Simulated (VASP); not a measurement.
The system is SbP.

```xyz
2
Lattice="3.7555 0.0000 0.0000 0.0000 3.7555 0.0000 0.0000 0.0000 3.7555" Properties=species:S:1:pos:R:3 pbc="T T T"
Sb    0.0000    0.0000    0.0000
P     1.8777    1.8777    1.8777
```

The cell was generated, and may not be a known phase.

| Property | Result |
| --- | --- |
| Program | VASP 6.6.1 |
| Task | relaxation of cell and atoms |
| Functional | PBE |
| Potentials or basis | VASP PAW PBE potentials, release 64 (Sb, P) |
| Cutoff | 500 eV |
| k mesh | 5 × 5 × 5 |
| Occupations | gaussian, width 0.2 eV |
| Spin | no spin polarisation |

At the start: pressure -10.7 GPa; volume 26.48 Å³/atom.

Task: How do energy, volume and symmetry change on relaxing?

Result: Over 3 steps the energy falls by 231.3 meV/atom and the volume is 20.84 Å³/atom (-21.3 %); space group Pm-3m (No. 221, to 0.1 Å) before and after.

Step by step:
| step | energy change (eV) | largest force (eV/Å) | pressure (GPa) | volume (Å³) |
| --- | --- | --- | --- | --- |
| 1 | 0.0000 | 0.0000 | -10.65 | 52.97 |
| 2 | -0.4553 | 0.0000 | 2.14 | 40.58 |
| 3 | -0.4626 | 0.0000 | 0.08 | 41.67 |

Final structure:
```yaml
crystal:
  lattice:
    - [3.46690, 0.00000, 0.00000]
    - [0.00000, 3.46690, 0.00000]
    - [0.00000, 0.00000, 3.46690]
  atoms:
    - { symbol: Sb, position: [0.00000, 0.00000, 0.00000] }
    - { symbol: P, position: [0.50000, 0.50000, 0.50000] }
```

Caveat: the volume moved by over 15 % at a fixed basis, so the end points are rough.

Cost: the PBE cell relaxation behind this (2 atoms in its input) took 18 s of wall time on one MPI rank of Intel Xeon (Emerald Rapids). The command was `mpirun -np 1 vasp_std > vasp.out`. The host was shared with other jobs.
